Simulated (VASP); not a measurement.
Input of a VASP 6.6.1 run:

INCAR

```
  PREC = Accurate
  ENCUT = 520
  EDIFF = 1E-7
  ISMEAR = 0
  SIGMA = 0.1
  LREAL = F
  LASPH = T
  NELM = 80
  ALGO = Fast
  ISIF = 2
  LWAVE = F
  LCHARG = T
  GGA = PE
  LELF = T
  LVHAR = T
  NBANDS = 16
```

The input KPOINTS:

```
regular mesh
0
Gamma
  10 10 6
```

File POSCAR:

```
K
1.0
    4.6800541932      0.2077357144      0.1649693981
   -2.1601226907      4.1569217737      0.1649766571
    0.2712302065      0.4697982792      8.4616151064
K
2
Direct
    0.3636410925      0.6363589075      0.2500000000
    0.6363589075      0.3636410925      0.7500000000
```

Potentials or basis: VASP PAW PBE potentials, release 64 (K_sv).

Run with:

```console
$ cat potpaw_PBE.64/K_sv/POTCAR > POTCAR
$ mpirun -np 1 vasp_std > vasp.out
```

Question: What does it give for the largest force?

Answer: 0.027 eV/Å.

Question: Estimate the band gap on the k mesh.

Answer: Zero (bands 9 and 10 overlap by 2.43 eV).

Question: Estimate the pressure.

Answer: -0.3 GPa.

Stress tensor (GPa, compression positive):
```
-0.16 -0.15 -0.02
-0.15 -0.34 -0.03
-0.02 -0.03 -0.48
```

Caveat: the cell differs from its parent crystal (strained and its atoms moved).

Timing: the PBE single point behind this (2 atoms in its input) took 5.2 min (wall time) on one MPI rank of Intel Xeon Platinum 8488C (Sapphire Rapids). The host was shared with other jobs, which can slow a run.
